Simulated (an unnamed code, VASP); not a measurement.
**La4TaO: VASP beside the unnamed code**

```
La Ta O
1.0
     4.49928    0.00000    0.00000
    -2.24964    3.89649    0.00000
     0.00000    0.00000   10.46397
La Ta O
4 1 1
Direct
  0.00000 0.00000 0.17546
  0.00000 0.00000 0.82454
  0.33333 0.66667 0.67515
  0.66667 0.33333 0.32485
  0.00000 0.00000 0.50000
  0.00000 0.00000 0.00000
```

Alike in both runs: task single point; functional PBE; k mesh 6 × 6 × 2; occupations gaussian, width 0.1 eV; collinear spin.

|  | VASP | unnamed code |
| --- | --- | --- |
| version | VASP 6.6.1 | unnamed code |
| potentials or method | VASP PAW PBE potentials, release 64 (La, Ta_pv, O) | scalar-relativistic, plane waves, PAW |
| plane-wave cutoff (eV) | 520 | 420 |
| valence electrons in the cell | 61 | 63 |

|  | VASP | unnamed code | unnamed code less VASP |
| --- | --- | --- | --- |
| gap on the k mesh at the Fermi level (eV) | none | none | - |
| pressure (GPa) | 9.8 | 9.7 | -0.05 |
| traceless stress, the component that is largest in VASP (GPa) | 19.37 | 19.17 | -0.197 |
| rms of the force components (eV/Å) | 2.342 | 2.313 | -0.0289 |
| net moment per atom (μB) | 0.15 | 0.15 | +0.001 |
| size of the moment on the site where the two differ most (μB) | 0.53 | 0.59 | +0.057 |

Site moments also hang on the region over which each program counts them. Atom by atom the forces differ by 0.030 eV/Å (rms over components). A gap of «none» marks a metal or a gap that the smearing closes. VASP's potentials hold 61 valence electrons a cell and the unnamed code's 63, so a difference there can come from the potentials and not from the codes.

Neither program's run includes spin-orbit coupling.

Cost of the runs:

|  | VASP | unnamed code |
| --- | --- | --- |
| wall time | not given | 30 s |
| run on | 1 core | 1 thread |
| processor | virtual AMD Turin | Arm Neoverse V2 |
| launch command | `mpirun -np 1 vasp_std > vasp.out` | `dft run input.yaml --threads 1 --pin off --max-ram 2560MiB --backend cpu --events-out ev --progress --plain --runs-dir out` |

Each run was timed once on a shared host, so it is rough. A time includes anything else that the run computed. The unnamed code was a development build.
